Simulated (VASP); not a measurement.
A run of VASP 6.6.1 is set up as follows.

INCAR

```
SYSTEM = GeW15S32
  ALGO = Normal
  EDIFF = 1E-6
  ENCUT = 410
  GGA = PS
  GGA_COMPAT = .FALSE.
  ISIF = 2
  ISMEAR = -1
  LASPH = .TRUE.
  LCHARG = .TRUE.
  LELF = .TRUE.
  LREAL = Auto
  LVHAR = .TRUE.
  LWAVE = .FALSE.
  NBANDS = 238
  NELM = 120
  NELMDL = -8
  PREC = Accurate
  SIGMA = 0.05
```

The input KPOINTS:

```
k-points
0
G
  1 1 1
  0 0 0
```

File POSCAR:

```
GeW15S32
1.0
   12.5813460000      0.0000000000      0.0000000000
   -6.2906730000     10.8957650000      0.0000000000
    0.0000000000      0.0000000000     18.0000000000
W Ge S
15 1 32
Direct
    0.0783270000      0.1608460000      0.5000250000
    0.0783300000      0.4173540000      0.5000180000
    0.0842880000      0.6663090000      0.5000280000
    0.0842570000      0.9178120000      0.5000320000
    0.3332140000      0.1608250000      0.5000220000
    0.3332630000      0.6723370000      0.5000250000
    0.3350800000      0.9174820000      0.5000190000
    0.5840510000      0.1665310000      0.5000230000
    0.5897930000      0.4174370000      0.5000440000
    0.5898290000      0.6723060000      0.5000500000
    0.5840770000      0.9174330000      0.5000300000
    0.8331900000      0.1665210000      0.5000310000
    0.8331580000      0.4155490000      0.5000310000
    0.8327940000      0.6663420000      0.5000410000
    0.8331670000      0.9174870000      0.5000410000
    0.3337910000      0.4168690000      0.4999990000
    0.1675010000      0.0842790000      0.5872380000
    0.1617700000      0.3308030000      0.5850840000
    0.1675310000      0.5830700000      0.5872450000
    0.1671770000      0.8335150000      0.5865610000
    0.4179580000      0.0821750000      0.5876370000
    0.4197480000      0.3308210000      0.5850830000
    0.4198470000      0.5889780000      0.5850850000
    0.4179840000      0.8357210000      0.5876400000
    0.6671090000      0.0835050000      0.5869250000
    0.6684270000      0.3326360000      0.5876270000
    0.6663530000      0.5831150000      0.5872790000
    0.6684690000      0.8357220000      0.5876370000
    0.9149410000      0.0821830000      0.5876500000
    0.9149430000      0.3326150000      0.5876360000
    0.9171080000      0.5834460000      0.5865750000
    0.9171010000      0.8335250000      0.5865910000
    0.1674850000      0.0842630000      0.4128110000
    0.1617230000      0.3307720000      0.4149440000
    0.1675280000      0.5830840000      0.4128020000
    0.1671620000      0.8335160000      0.4134920000
    0.4179720000      0.0821840000      0.4124020000
    0.4197960000      0.3308450000      0.4149660000
    0.4199200000      0.5889960000      0.4149800000
    0.4180050000      0.8357210000      0.4124100000
    0.6671150000      0.0835020000      0.4131300000
    0.6684230000      0.3326480000      0.4124350000
    0.6663290000      0.5831100000      0.4128150000
    0.6684790000      0.8357090000      0.4124390000
    0.9149310000      0.0821610000      0.4124170000
    0.9149250000      0.3326130000      0.4124220000
    0.9170870000      0.5834510000      0.4134910000
    0.9170810000      0.8335090000      0.4134820000
```

Potentials or basis: VASP PAW PBE potentials, release 64 (W_sv, Ge_d, S).

Command:

```console
$ cat potpaw_PBE.64/W_sv/POTCAR potpaw_PBE.64/Ge_d/POTCAR potpaw_PBE.64/S/POTCAR > POTCAR
$ mpirun -np 1 vasp_gam > vasp.out
```

Question: Predict the largest force.

Answer: 0.188 eV/Å.

Forces in eV/Å, atoms in the order of the input:
```
W   -0.174  0.044  0.001
W   -0.045 -0.174  0.002
W   -0.062  0.039  0.000
W    0.004 -0.072 -0.001
W    0.175  0.053 -0.001
W    0.132  0.124  0.000
W   -0.013 -0.004  0.000
W   -0.037  0.025  0.001
W    0.047 -0.182 -0.001
W   -0.130  0.130  0.000
W    0.003 -0.045  0.001
W    0.040  0.025 -0.001
W   -0.002  0.009  0.000
W    0.063  0.035  0.000
W    0.010 -0.006 -0.001
Ge  -0.001  0.001  0.001
S   -0.001 -0.036 -0.013
S    0.059  0.036 -0.021
S   -0.033  0.019 -0.016
S   -0.012 -0.007  0.051
S    0.005 -0.009  0.049
S   -0.059  0.036 -0.021
S    0.002 -0.075 -0.017
S   -0.005  0.008  0.051
S   -0.001  0.000  0.031
S    0.012  0.001  0.052
S    0.030  0.018 -0.016
S    0.006  0.009  0.054
S   -0.004 -0.010  0.049
S   -0.012  0.002  0.050
S   -0.001  0.012  0.050
S    0.010 -0.007  0.049
S    0.000 -0.035  0.014
S    0.061  0.038  0.020
S   -0.031  0.019  0.015
S   -0.012 -0.007 -0.051
S    0.004 -0.010 -0.049
S   -0.061  0.034  0.021
S   -0.004 -0.076  0.016
S   -0.006  0.008 -0.052
S   -0.001  0.000 -0.031
S    0.012  0.002 -0.051
S    0.033  0.020  0.016
S    0.006  0.008 -0.052
S   -0.005 -0.009 -0.050
S   -0.012  0.002 -0.052
S    0.001  0.012 -0.049
S    0.010 -0.006 -0.048
```

Caveat: the k points lie up to 0.58 Å⁻¹ apart; there is no dipole correction, which matters where the two faces differ; the PAW data sets were made with another functional, which shifts forces and pressure a little.

Cost: the PBEsol single point behind this (48 atoms in its input) took 24 min of wall time on one MPI rank of Intel Xeon Platinum 8259CL (Skylake/Cascade Lake). The host was shared with other jobs.
